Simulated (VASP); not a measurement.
A run of VASP 6.6.1 is set up as follows.

Contents of POSCAR:

```
TiC
1.0
    0.0000000000      2.1657188400      2.1657188400
    2.1657188400      0.0000000000      2.1657188400
    2.1657188400      2.1657188400      0.0000000000
Ti C
1 1
Direct
    0.0000000000      0.0000000000      0.0000000000
    0.5000000000      0.5000000000      0.5000000000
```

INCAR.step1

```
  PREC = Accurate
  ENCUT = 520
  ISMEAR = 0
  SIGMA = 0.1
  LREAL = False
  LASPH = True
  NELM = 60
  NBANDS = 15
  GGA = PE
  ALGO = Normal
  EDIFF = 1E-4
  LWAVE = True
  LCHARG = False
```

Contents of INCAR.step2:

```
  PREC = Accurate
  ENCUT = 520
  EDIFF = 1E-6
  ISMEAR = 0
  SIGMA = 0.1
  LREAL = False
  LASPH = True
  NELM = 60
  ALGO = Normal
  ISIF = 2
  LWAVE = False
  LCHARG = False
  METAGGA = R2SCAN
  LMIXTAU = True
  NBANDS = 15
  ISTART = 1
```

File KPOINTS:

```
regular mesh
0
Gamma
  8 8 8
```

Potentials or basis: VASP PAW PBE potentials, release 64 (Ti_sv, C).

Launch:

```sh
$ cat potpaw_PBE.64/Ti_sv/POTCAR potpaw_PBE.64/C/POTCAR > POTCAR
$ cp INCAR.step1 INCAR
$ mpirun -np 1 vasp_std > vasp.out
$ cp INCAR.step2 INCAR
$ mpirun -np 1 vasp_std > vasp.out
```

(1) What does it give for the band gap on the k mesh?

(2) Estimate the pressure.

## Answers

(1) zero (bands 8 and 9 overlap by 1.31 eV).

(2) 0.3 GPa.

Caveat: the PAW data sets were made with another functional, which shifts forces and pressure a little.

A run of the r2SCAN single point behind this (2 atoms in its input) took 27 s on one MPI rank of AMD EPYC 9R45 (Zen 5). The host was shared, so the time is rough.
